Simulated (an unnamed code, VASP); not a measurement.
One calculation of Sr, two programs

```
Sr
1.0
    -2.46137    2.46137    2.42500
     2.46137   -2.46137    2.42500
     2.46137    2.46137   -2.42500
Sr
1
Direct
  0.00000 0.00000 0.00000
```

Change from the starting cell: strain +0.015 along x and y, +0.000 along z, atoms carried along.

Alike in both runs: task single point; functional LDA; k mesh 14 × 14 × 14; occupations gaussian, width 0.15 eV; no spin polarisation.

|  | VASP | unnamed code |
| --- | --- | --- |
| version | VASP 6.6.1 | unnamed code |
| potentials or method | VASP PAW LDA potentials, release 64 (Sr_sv) | scalar-relativistic, plane waves, PAW |
| plane-wave cutoff (eV) | 520 | 420 |
| valence electrons in the cell | 10 | 10 |

|  | VASP | unnamed code | unnamed code less VASP |
| --- | --- | --- | --- |
| gap on the k mesh at the Fermi level (eV) | none | none | - |
| pressure (GPa) | -2.0 | -2.0 | +0.01 |

LDA's correlation is that of Perdew and Zunger in VASP and of Perdew and Wang (1992) in the unnamed code. A gap of «none» marks a metal or a gap that the smearing closes.
